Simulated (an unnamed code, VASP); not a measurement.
**One calculation of SiC, two programs**

```
Si C
1.0
    -0.01401    2.17217    2.18618
     2.17217   -0.01401    2.18618
     2.15816    2.15816    0.00000
Si C
1 1
Direct
  0.99940 0.99940 0.00060
  0.25060 0.25060 0.24940
```

Alike in both runs: task single point; functional LDA; k mesh 10 × 10 × 10; no spin polarisation.

|  | VASP | unnamed code |
| --- | --- | --- |
| version | VASP 6.6.1 | unnamed code |
| potentials or method | VASP PAW LDA potentials, release 64 (Si, C), cutoff 600 eV | scalar-relativistic, plane waves, PAW |
| occupations | gaussian, width 0.01 eV | fixed |
| valence electrons in the cell | 8 | 8 |

The unnamed code gave:

* gap on the k mesh at the Fermi level (eV): 1.22
* least direct gap on the mesh (eV): 4.39
* pressure (GPa): -3.8
* traceless stress, the component that is largest in VASP (GPa): 3.18

Problem. What did VASP give for the same quantities?

Solution. gap on the k mesh at the Fermi level (eV): 1.20; least direct gap on the mesh (eV): 4.37; pressure (GPa): -3.5; traceless stress, the component that is largest in VASP (GPa): 3.20.

LDA's correlation is that of Perdew and Zunger in VASP and of Perdew and Wang (1992) in the unnamed code.

Run times:

|  | VASP | unnamed code |
| --- | --- | --- |
| wall time | not given | 1.4 s |
| run on | 1 core | 4 threads |
| processor | Intel Xeon 6975P-C (Granite Rapids) | Arm Neoverse V2 |
| launch command | `mpirun -np 1 vasp_std > vasp.out` | `dft run input.yaml --threads 4 --pin off --max-ram 10240MiB --backend cpu --events-out ev --progress --plain --runs-dir out` |

Each run was timed once on a shared host, so it is rough. A time includes anything else that the run computed. The unnamed code was a development build.
